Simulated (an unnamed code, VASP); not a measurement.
**CdInS3O4 in VASP and in the unnamed code**

```xyz
9
Lattice="5.6881 0.0000 0.0000 -0.6563 5.6671 0.0000 -0.1823 -0.0524 5.9177" Properties=species:S:1:pos:R:3 pbc="T T T"
Cd    5.2565    0.4885    5.8911
In    2.4478    2.8570    3.0099
S     1.6911    5.5581    0.8218
S     5.4439    0.3402    2.9964
S     0.0347    3.2572    5.3193
O     4.3765    0.8538    1.8637
O     0.5895    4.0559    0.7699
O     0.7873    1.0974    3.9224
O     4.2764    3.8987    4.9944
```

Change from the starting cell: the structure that the rattled cell fell into.

Alike in both runs: task single point; functional PBE; k mesh 4 × 4 × 4; occupations gaussian, width 0.1 eV; no spin polarisation.

|  | VASP | unnamed code |
| --- | --- | --- |
| version | VASP 6.6.1 | unnamed code |
| potentials or method | VASP PAW PBE potentials, release 64 (Cd, In_d, S, O) | scalar-relativistic, plane waves, PAW |
| plane-wave cutoff (eV) | 520 | 420 |
| valence electrons in the cell | 67 | 75 |

|  | VASP | unnamed code | unnamed code less VASP |
| --- | --- | --- | --- |
| gap on the k mesh at the Fermi level (eV) | none | none | - |
| pressure (GPa) | 0.3 | 0.4 | +0.12 |
| traceless stress, the component that is largest in VASP (GPa) | -3.04 | -2.99 | +0.051 |
| rms of the force components (eV/Å) | 0.814 | 0.805 | -0.0093 |

Atom by atom the forces differ by 0.039 eV/Å (rms over components). A gap of «none» marks a metal or a gap that the smearing closes. VASP's potentials hold 67 valence electrons a cell and the unnamed code's 75, so a difference there can come from the potentials and not from the codes.

Run times:

|  | VASP | unnamed code |
| --- | --- | --- |
| wall time | not given | 45 s |
| run on | 1 core | 1 thread |
| processor | Intel Xeon 6975P-C (Granite Rapids) | Arm Neoverse V1 |
| launch command | `mpirun -np 1 vasp_std > vasp.out` | `dft run input.yaml --threads 1 --pin off --max-ram 2560MiB --backend cpu --events-out ev --progress --plain --runs-dir out` |

Each run was timed once on a host shared with other jobs, which can slow it. A run may also have computed things that aren't shown. The unnamed code was a development build. These times show the scale of the cost.
